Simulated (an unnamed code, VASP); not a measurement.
Cd in VASP and in the unnamed code

The input INCAR:

```
PREC = Accurate ; ENCUT = 520
EDIFF = 1E-8 ; ISMEAR = -1
SIGMA = 0.05 ; LREAL = F
LASPH = T ; NELM = 100
ALGO = Normal ; ISIF = 2
LWAVE = F ; LCHARG = F
GGA = PS ; LEFG = T
NBANDS = 19
```

KPOINTS

```
Automatic mesh
0
Gamma
  14 14 7
```

POSCAR

```
Cd
1.0
    2.9180621286      0.0000000000      0.0000000000
   -1.4590310642      2.5271159331      0.0000000000
    0.0000000000      0.0000000000      5.5029719036
Cd
2
Direct
    0.3333333333      0.6666666667      0.2500000000
    0.6666666667      0.3333333333      0.7500000000
```

Input for the unnamed code:

```yaml
crystal:
  lattice:
    - [2.9180621286, 0.0, 0.0]
    - [-1.4590310642, 2.5271159331, 0.0]
    - [0.0, 0.0, 5.5029719036]
  atoms:
    - { symbol: Cd, position: [0.3333333333, 0.6666666667, 0.25] }
    - { symbol: Cd, position: [0.6666666667, 0.3333333333, 0.75] }
kpoints:
  mp_grid: { grid: [14, 14, 7] }
scf:
  occupations: { method: fermi_dirac, width: 0.05 }
hamiltonian:
  xc: pbesol
  pseudopotentials: { kind: all_electron, datasets: crystal }
output:
  forces: true
  stress: true
  eigenvalues: true
  efg: { contact_densities: true }
```

Change from the starting cell: volume scaled by 0.94, crystal datasets.

Alike in both runs: task electric field gradients; functional PBEsol; k mesh 14 × 14 × 7; occupations fermi-dirac, width 0.05 eV; no spin polarisation.

|  | VASP | unnamed code |
| --- | --- | --- |
| version | VASP 6.6.1 | unnamed code |
| potentials or method | VASP PAW PBE potentials, release 64 (Cd), cutoff 520 eV | all-electron PAW with datasets made for the crystal, scalar-relativistic |

```tsv
	VASP	unnamed code	unnamed code less VASP
pressure (GPa)	3.0	2.5	-0.47
traceless stress, the component that is largest in VASP (GPa)	-1.57	-1.37	+0.199
size of Vzz on the site where it differs most (V/Å²)	90.6	84.1	-6.56
```

VASP's potentials were made for PBE, not for PBEsol. The unnamed code ran all-electron here, and VASP with PAW potentials.

How long it took:

|  | VASP | unnamed code |
| --- | --- | --- |
| wall time | not given | 5.3 s |
| run on | 1 core | 1 thread |
| processor | Intel Xeon 6975P-C (Granite Rapids) | Intel Xeon 6975P-C (Granite Rapids) |
| launch command | `mpirun -np 1 vasp_std > vasp.out` | `dft run input.yaml --threads 1 --pin off --max-ram 3072MiB --backend cpu --events-out ev --progress --plain --runs-dir out` |

Each time is that of a single run on a shared host, so it is rough. A run may also have computed things that aren't shown. The unnamed code was a development build. These times show the scale of the cost.
